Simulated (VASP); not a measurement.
**AlAs: single point with PBE**

Crystal: AlAs.

```
Al As
1.0
     0.00000    2.86439    2.86439
     2.86439    0.00000    2.86439
     2.86439    2.86439    0.00000
Al As
1 1
Cartesian
  0.0000 0.0000 0.0000
  1.4322 1.4322 1.4322
```

```yaml
Program: VASP 6.6.1
Task: single point
Functional: PBE
Potentials_or_basis: VASP PAW PBE potentials, release 64 (Al, As)
Cutoff: 500 eV
k_mesh: 8 × 8 × 8
Occupations: gaussian, width 0.02 eV
Spin: no spin polarisation
```

The pressure is 0.1 GPa and the band gap on the k mesh is 1.50 eV (least direct gap 1.78 eV).

Levels at points of the mesh, in eV from the valence-band top:
| k point | band 1 | band 2 | band 3 | band 4 | band 5 | band 6 | band 7 | band 8 | band 9 |
| --- | --- | --- | --- | --- | --- | --- | --- | --- | --- |
| (0.00, 0.00, 0.00) | -11.67 | 0.00 | 0.00 | 0.00 | 1.78 | 4.23 | 4.23 | 4.23 | 8.68 |
| (0.50, 0.00, 0.00) | -10.33 | -5.42 | -0.80 | -0.80 | 2.01 | 4.65 | 4.65 | 7.68 | 10.90 |
| (0.50, 0.50, 0.00) | -9.81 | -5.31 | -2.09 | -2.09 | 1.50 | 2.29 | 10.06 | 10.06 | 11.39 |

Wall time 13 s on 1 thread of Intel(R) Xeon(R) Platinum 8259CL CPU @ 2.50GHz (Skylake/Cascade Lake), with other jobs on the host, peak memory 0.17 GiB.

A k mesh can miss the band edges. As with any semilocal functional, this PBE gap is likely too small.
